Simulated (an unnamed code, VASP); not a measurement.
**Two plane-wave programs on LiRu12**

```
Ru Li
1.0
     5.40000    0.00000    0.00000
    -4.05000    7.01481    0.00000
     0.00000    0.00000    4.27680
Ru Li
12 1
Cartesian
  -0.1002 0.0613 -0.0335
  -0.1017 1.6201 2.0182
  -1.3489 2.3220 -0.1581
  -1.3559 4.0507 2.2028
  -2.8037 4.8797 -0.1352
  -2.7998 6.2986 2.0562
  2.5987 0.0583 -0.0086
  2.6027 1.4771 2.1826
  1.1547 2.3058 -0.1555
  1.1480 4.0346 2.2055
  -0.0994 4.7361 0.0292
  -0.1010 6.2951 2.0809
  2.5994 3.1783 5.3003
```

Alike in both runs: functional PBE; k mesh 4 × 3 × 4; occupations gaussian, width 0.15 eV; no spin polarisation.

The unnamed code relaxed the structure, and its values are those at the end. VASP's run is a single point on that final structure, the one shown.

```csv
,VASP,unnamed code
version,VASP 6.6.1,unnamed code
potentials or method,"VASP PAW PBE potentials, release 64 (Ru_pv, Li_sv)","scalar-relativistic, plane waves, PAW"
plane-wave cutoff (eV),650,420
valence electrons in the cell,171,195
```

The unnamed code gave:

```
rms of the force components (eV/Å) : 0.003
```

Task: Estimate VASP's values.

Result: rms of the force components (eV/Å): 0.006.

The functional is the same, so the differences come from potentials, cutoffs and numerics. VASP's potentials hold 171 valence electrons a cell and the unnamed code's 195, so a difference there can come from the potentials and not from the codes.

The k mesh is coarse, so the values compare programs but aren't converged.

Cost of the runs:

|  | unnamed code | VASP |
| --- | --- | --- |
| wall time | 137 s | not given |
| run on | 4 threads | 1 core |
| processor | Intel Xeon Platinum 8488C (Sapphire Rapids) | Intel Xeon 6975P-C (Granite Rapids) |
| launch command | `dft run input.yaml --threads 4 --pin off --max-ram 10240MiB --backend cpu --events-out ev --progress --plain --runs-dir out` | `mpirun -np 1 vasp_std > vasp.out` |

Each run was timed once on a shared host, so it is rough. The unnamed code's time covers its whole relaxation, of 13 steps. The unnamed code was a development build.
